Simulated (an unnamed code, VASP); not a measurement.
**Tl: VASP beside the unnamed code**

INCAR

```
ALGO     = Fast           # electronic algorithm
EDIFF    = 1E-6           # SCF threshold, eV
ENCUT    = 520            # plane-wave cutoff, eV
GGA      = PS             # functional
ISIF     = 2              # what is computed and relaxed
ISMEAR   = 0              # smearing method
LASPH    = True           # aspherical terms in the spheres
LCHARG   = False          # write CHGCAR
LREAL    = False          # projectors in reciprocal space
LWAVE    = False          # write WAVECAR
NBANDS   = 12             # bands
NELM     = 80             # most SCF steps
PREC     = Accurate       # precision mode
SIGMA    = 0.15           # smearing width, eV
```

KPOINTS

```
k-points
0
Gamma
  18 18 18
```

POSCAR

```
Tl
1.0
   -2.0380500000      2.0380500000      1.8439500000
    2.0380500000     -2.0380500000      1.8439500000
    2.0380500000      2.0380500000     -1.8439500000
Tl
1
Direct
    0.0000000000      0.0000000000      0.0000000000
```

Input for the unnamed code:

```yaml
crystal:
  lattice:
    - [-2.03805, 2.03805, 1.84395]
    - [2.03805, -2.03805, 1.84395]
    - [2.03805, 2.03805, -1.84395]
  atoms:
    - { symbol: Tl, position: [0.0, 0.0, 0.0] }
basis:
  ecutwfc: 420
kpoints:
  mp_grid: { grid: [18, 18, 18] }
hamiltonian:
  xc: pbesol
scf:
  occupations: { method: gaussian, width: 0.15 }
output:
  forces: true
  stress: true
  eigenvalues: true
```

Change from the starting cell: strain +0.050 along x and y, -0.050 along z, atoms carried along.

Alike in both runs: task single point; functional PBEsol; k mesh 18 × 18 × 18; occupations gaussian, width 0.15 eV; no spin polarisation.

|  | VASP | unnamed code |
| --- | --- | --- |
| version | VASP 6.6.1 | unnamed code |
| potentials or method | VASP PAW PBE potentials, release 64 (Tl_d) | scalar-relativistic, plane waves, PAW |
| plane-wave cutoff (eV) | 520 | 420 |
| valence electrons in the cell | 13 | 13 |

```tsv
	VASP	unnamed code	unnamed code less VASP
gap on the k mesh at the Fermi level (eV)	none	none	-
pressure (GPa)	-2.1	-2.1	+0.05
traceless stress, the component that is largest in VASP (GPa)	0.48	0.48	-0.003
```

VASP's potentials were made for PBE, not for PBEsol. A gap of «none» marks a metal or a gap that the smearing closes.

Spin-orbit coupling is off throughout.

How long it took:

- unnamed code: 5.7 s of wall time on 1 thread of an Arm Neoverse V2, started by `dft run input.yaml --threads 1 --pin off --max-ram 2560MiB --backend cpu --events-out ev --progress --plain --runs-dir out`.

Each time is that of a single run on a host shared with other jobs, which can slow it. A time includes anything else that the run computed. The unnamed code was a development build.
